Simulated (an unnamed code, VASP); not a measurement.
# Two plane-wave programs on Cu3N

The input INCAR:

```
  ALGO = Normal
  EDIFF = 1E-6
  ENCUT = 820
  GGA = PE
  GGA_COMPAT = F
  ISIF = 2
  ISMEAR = -1
  LASPH = T
  LCHARG = T
  LELF = T
  LREAL = F
  LVHAR = T
  LWAVE = F
  NBANDS = 39
  NELM = 120
  PREC = Accurate
  SIGMA = 0.02
```

KPOINTS

```
k-points
0
Gamma
  6 6 6
```

File POSCAR:

```
Cu3N
1.0
    3.8667543860      0.0000000000      0.0000000000
    0.0000000000      3.8667543860      0.0000000000
    0.0000000000      0.0000000000      3.8667543860
Cu N
3 1
Direct
    0.5000000000      0.0000000000      0.0000000000
    0.0000000000      0.5000000000      0.0000000000
    0.0000000000      0.0000000000      0.5000000000
    0.0000000000      0.0000000000      0.0000000000
```

Input for the unnamed code:

```yaml
crystal:
  lattice:
    - [3.866754386, 0.0, 0.0]
    - [0.0, 3.866754386, 0.0]
    - [0.0, 0.0, 3.866754386]
  atoms:
    - { symbol: Cu, position: [0.5, 0.0, 0.0] }
    - { symbol: Cu, position: [0.0, 0.5, 0.0] }
    - { symbol: Cu, position: [0.0, 0.0, 0.5] }
    - { symbol: "N", position: [0.0, 0.0, 0.0] }
kpoints:
  mp_grid: { grid: [6, 6, 6] }
hamiltonian:
  xc: pbe
scf:
  occupations: { method: fermi_dirac, width: 0.02 }
  n_extra_bands: 5
output:
  forces: true
  stress: true
  eigenvalues: true
```

Alike in both runs: task single point; functional PBE; k mesh 6 × 6 × 6; occupations fermi-dirac, width 0.02 eV; no spin polarisation.

```csv
,VASP,unnamed code
version,VASP 6.6.1,unnamed code
potentials or method,"VASP PAW PBE potentials, release 64 (Cu_sv_GW, N)","plane waves, PAW"
plane-wave cutoff (eV),820,420
valence electrons in the cell,62,62
```

|  | VASP | unnamed code | unnamed code less VASP |
| --- | --- | --- | --- |
| pressure (GPa) | -4.1 | -3.2 | +0.89 |

How long it took:

|  | unnamed code | VASP |
| --- | --- | --- |
| wall time | 1 s | not given |
| run on | 2 threads | 1 core |
| processor | Arm Neoverse V2 | Intel Xeon Platinum 8259CL (Skylake/Cascade Lake) |
| launch command | `dft run input.yaml --threads 2 --pin off --max-ram 3686MiB --backend cpu --events-out ev --progress --plain --runs-dir out` | `mpirun -np 1 vasp_std > vasp.out` |

Each run was timed once on a host shared with other jobs, which can slow it. A time includes anything else that the run computed. The unnamed code was a development build. These times show the scale of the cost.
